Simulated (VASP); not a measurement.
# Sc (P6_3/mmc) in VASP: single point with PBEsol+D4

Aim: the single point of Sc with PBEsol+D4.

Program: VASP 6.6.1. These are calculated values, not measurements. Logs are shortened: lines on timing, memory, paths and dates and some standing lists are left out, and cuts for length are marked.

### Step 1. The cell of the first run

The structure is hexagonal, space group P6_3/mmc (No. 194). The conventional cell has a = 3.257 Å, b = 3.257 Å, c = 5.048 Å, α = 90.00°, β = 90.00°, γ = 120.00°. Within 4.1 Å of Sc (site symmetry -6m2) lie 12 Sc at 3.15 to 3.26 Å.

### Step 2. Single point, PBEsol+D4

The input, INCAR:

```
SYSTEM = Sc
PREC = Accurate
ENCUT = 500
EDIFF = 1E-6
ISMEAR = 0
SIGMA = 0.1
LREAL = .FALSE.
LASPH = .TRUE.
NELM = 120
ALGO = Normal
ISIF = 2
LWAVE = .FALSE.
LCHARG = .FALSE.
GGA = PS
IVDW = 13
NBANDS = 18
GGA_COMPAT = .FALSE.
```

The input, KPOINTS:

```
regular mesh
0
G
  15 15 8
  0 0 0
```

The input, POSCAR:

```
Sc
1.0
    3.2570253508      0.0000000000      0.0000000000
   -1.6285126754      2.8206666945      0.0000000000
    0.0000000000      0.0000000000      5.0480824224
Sc
2
Direct
    0.3333333333      0.6666666667      0.2500000000
    0.6666666667      0.3333333333      0.7500000000
```

Potentials or basis: VASP PAW PBE potentials, release 64 (Sc_sv).

The run is started by

```console
cat potpaw_PBE.64/Sc_sv/POTCAR > POTCAR
mpirun -np 1 vasp_std > vasp.out
```

OUTCAR:

```text
SYSTEM = Sc
   PREC = Accurate
   ENCUT = 500
   EDIFF = 1E-6
   ISMEAR = 0
   LREAL = .FALSE.
   LASPH = .TRUE.
   NELM = 120
   ISIF = 2
   GGA = PS
   IVDW = 13

 ion  position               nearest neighbor table
   1  0.333  0.667  0.250-   2 3.15   2 3.15   2 3.15   2 3.15   2 3.15   2 3.15
   2  0.667  0.333  0.750-   1 3.15   1 3.15   1 3.15   1 3.15   1 3.15   1 3.15

  LATTYP: Found a hexagonal cell.
 ALAT       =     3.2570253508
 C/A-ratio  =     1.5499057817

  Lattice vectors:

 A1 = (   3.2570253508,   0.0000000000,   0.0000000000)
 A2 = (  -1.6285126754,   2.8206666945,   0.0000000000)
 A3 = (   0.0000000000,   0.0000000000,   5.0480824224)

Analysis of symmetry for initial positions (statically):
=====================================================================
 Subroutine PRICEL returns:
 Original cell was already a primitive cell.

 Routine SETGRP: Setting up the symmetry group for a
 hexagonal supercell.

 Subroutine GETGRP returns: Found 24 space group operations
 (whereof 12 operations were pure point group operations)
 out of a pool of 24 trial point group operations.

The static configuration has the point symmetry D_3d.
 The point group associated with its full space group is D_6h.

Analysis of symmetry for dynamics (positions and initial velocities):
=====================================================================
 Subroutine PRICEL returns:
 Original cell was already a primitive cell.

 Routine SETGRP: Setting up the symmetry group for a
 hexagonal supercell.

 Subroutine GETGRP returns: Found 24 space group operations
 (whereof 12 operations were pure point group operations)
 out of a pool of 24 trial point group operations.

The dynamic configuration has the point symmetry D_3d.
 The point group associated with its full space group is D_6h.

 Subroutine INISYM returns: Found 24 space group operations
 (whereof 12 operations are pure point group operations),
 and found     1 'primitive' translations

----------------------------------------------------------------------------------------

                                     Primitive cell

  volume of cell :      46.3766

  direct lattice vectors                    reciprocal lattice vectors
     3.257025351  0.000000000  0.000000000     0.307028620  0.177263057  0.000000000
    -1.628512675  2.820666694  0.000000000     0.000000000  0.354526113  0.000000000
     0.000000000  0.000000000  5.048082422     0.000000000  0.000000000  0.198095022

  length of vectors
     3.257025351  3.257025351  5.048082422     0.354526113  0.354526113  0.198095022

  position of ions in fractional coordinates (direct lattice)
     0.333333333  0.666666667  0.250000000
[... 81 lines left out ...]
   NSW    =      0    number of steps for IOM
   IBRION =     -1    ionic relax: 0-MD 1-quasi-New 2-CG
   NFREE  =      0    steps in history (QN), initial steepest desc. (CG)
   ISIF   =      2    stress and relaxation
   ISYM   =      2    0-nonsym 1-usesym 2-fastsym
   POTIM  = 0.5000    time-step for ionic-motion
   TEBEG  =    0.0;   TEEND  =   0.0 temperature during run
   PSTRESS=    0.0 pullay stress
   NELECT =      22.0000    total number of electrons
   NUPDOWN=      -1.0000    fix difference up-down
   EMIN   =  10.00;   EMAX   =-10.00  energy-range for DOS
   EFERMI =   0.00;   METHOD = LEGACY
   ISMEAR =     0;   SIGMA  =   0.10  broadening in eV -4-tet -1-fermi 0-gaus
   EFERMI_NEDOS =   21; number of points for ismear=-14 and -15
   IALGO  =     38    algorithm
   IMIX   =      4    mixing-type and parameters
     AMIX     =   0.40;   BMIX     =  1.00
     AMIX_MAG =   1.60;   BMIX_MAG =  1.00
  volume/ion in A,a.u.               =      23.19       156.48
  Fermi-wavevector in a.u.,A,eV,Ry     =   1.276780  2.412764 22.179758  1.630166
  Thomas-Fermi vector in A             =   2.409416
   LORBIT       =      0    0 simple, 1 ext, 2 COOP (PROOUT), +10 PAW based schemes
   GGA     = PS    functional components
   LHFCALC =     F    Hartree Fock is set to
   AEXX    =    0.0000 exact exchange contribution
   IVDW    =    13    specifies the selected vdW correction
   LEPSILON=     F    determine dielectric tensor
   LRPA    =     F    only Hartree local field effects (RPA)
 non-spin polarized calculation
 Gauss-broadening in eV      SIGMA  =   0.10
  energy-cutoff  :      500.00
  volume of cell :       46.38
 maximum number of plane-waves:      1197
 NGX is ok and might be reduce to    24

 number of electron      22.0000007 magnetization

 Free energy of the ion-electron system (eV)
  ---------------------------------------------------
  ext. energy  EPLUGINS =         0.00000000
  ---------------------------------------------------
  free energy    TOTEN  =       -13.21700208 eV

  energy without entropy =      -13.19853983  energy(sigma->0) =      -13.20777096

 E-fermi :   3.9327     XC(G=0): -10.2420

 val. band max:        3.9252531627   @ k =   0.4000   0.2000   0.3750
 cond. band min:       3.9454359810   @ k =   0.2667   0.0667   0.3750
 fundamental gap:      0.0201828183
 Fermi energy:         3.9327031450

 k-point     1 :       0.0000    0.0000    0.0000
  band No.  band energies     occupation
      1     -45.1132      2.00000
      2     -45.0173      2.00000
      3     -24.0958      2.00000
      4     -23.6675      2.00000
      5     -23.6675      2.00000
      6     -23.5835      2.00000
[... 481 lines left out ...]
      5     -23.8290      2.00000
      6     -23.8236      2.00000
[... 10 lines left out ...]
     17       7.9902      0.00000
     18       8.1317      0.00000

 [... further k-points ...]

------------------------ aborting loop because EDIFF is reached ----------------------------------------

  DFT-D4 for vdW energy calculation

  Edisp (eV):   -0.33131

  FORCE on cell =-STRESS in cart. coord.  units (eV):
  Direction    XX          YY          ZZ          XY          YZ          ZX
  --------------------------------------------------------------------------------------
  -------------------------------------------------------------------------------------
  Total       0.00109     0.00109    -0.00069     0.00000     0.00000     0.00000
  in kB       0.03759     0.03759    -0.02380     0.00000     0.00000     0.00000
  external pressure =        0.02 kB  Pullay stress =        0.00 kB

 VOLUME and BASIS-vectors are now :
 -----------------------------------------------------------------------------
  energy-cutoff  :      500.00
  volume of cell :       46.38
      direct lattice vectors                 reciprocal lattice vectors
     3.257025351  0.000000000  0.000000000     0.307028620  0.177263057  0.000000000
    -1.628512675  2.820666694  0.000000000     0.000000000  0.354526113  0.000000000
     0.000000000  0.000000000  5.048082422     0.000000000  0.000000000  0.198095022

 POSITION                                       TOTAL-FORCE (eV/Angst)
 -----------------------------------------------------------------------------------
     -0.00000      1.88044      1.26202         0.000000     -0.000000      0.000000
      1.62851      0.94022      3.78606        -0.000000      0.000000      0.000000
 -----------------------------------------------------------------------------------
    total drift:                               -0.000000      0.000000     -0.000000

  FREE ENERGIE OF THE ION-ELECTRON SYSTEM (eV)
  ---------------------------------------------------
  free  energy   TOTEN  =       -13.5483133359 eV

  energy  without entropy=      -13.5298510921  energy(sigma->0) =      -13.53908221
```

OSZICAR:

```text
N       E                     dE             d eps       ncg     rms          rms(c)
DAV:   1     0.349388179840E+03    0.34939E+03   -0.10777E+04  4868   0.127E+03
DAV:   2     0.527812884661E+01   -0.34411E+03   -0.33723E+03  5812   0.539E+02
DAV:   3    -0.141705152801E+02   -0.19449E+02   -0.18528E+02  7930   0.154E+02
DAV:   4    -0.146628176538E+02   -0.49230E+00   -0.45796E+00  7370   0.200E+01
DAV:   5    -0.146685703132E+02   -0.57527E-02   -0.57512E-02  8224   0.233E+00    0.841E+00
DAV:   6    -0.134012885462E+02    0.12673E+01   -0.27992E+00  6364   0.188E+01    0.253E+00
DAV:   7    -0.132296481222E+02    0.17164E+00   -0.73171E-01  6532   0.873E+00    0.820E-01
DAV:   8    -0.132182675387E+02    0.11381E-01   -0.26990E-02  5916   0.209E+00    0.240E-01
DAV:   9    -0.132169880172E+02    0.12795E-02   -0.64291E-03  6790   0.849E-01    0.168E-02
DAV:  10    -0.132170036891E+02   -0.15672E-04   -0.87823E-05  7264   0.125E-01    0.672E-03
DAV:  11    -0.132170008039E+02    0.28852E-05   -0.20667E-06  5436   0.169E-02    0.169E-03
DAV:  12    -0.132170021827E+02   -0.13788E-05   -0.30121E-07  3362   0.982E-03    0.820E-04
DAV:  13    -0.132170020783E+02    0.10436E-06   -0.98522E-08  3178   0.557E-03
   1 F= -.13548313E+02 E0= -.13539082E+02  d E =-.184622E-01
```

stdout:

```text
POSCAR found type information on POSCAR Sc
 POSCAR found :  1 types and       2 ions
 scaLAPACK will be used
 -----------------------------------------------------------------------------
|                                                                             |
|                                                                             |
|     You enforced a specific xc type in the INCAR file but a different       |
|     I HOPE YOU KNOW WHAT YOU ARE DOING!                                     |
|                                                                             |
 -----------------------------------------------------------------------------

 LDA part: xc-table for (Slater+PW92), standard interpolation
 POSCAR, INCAR and KPOINTS ok, starting setup
 FFT: planning ... GRIDC
 FFT: planning ... GRID_SOFT
 FFT: planning ... GRID
 WAVECAR not read
 entering main loop
```

It took 58 s on 1 thread of Intel Xeon 8481C, shared host; peak memory 0.22 GiB.

Results:

- Free energy: -13.5483 eV
- Pressure: 0.0 GPa
- Band gap on the k mesh: zero (bands 11 and 12 overlap by 1.62 eV)
- Dispersion energy per atom: -0.166 eV

Caveat: the PAW data sets were made with another functional, which shifts forces and pressure a little.

The gap in the log of VASP goes by the Fermi energy; the results here count the filled bands.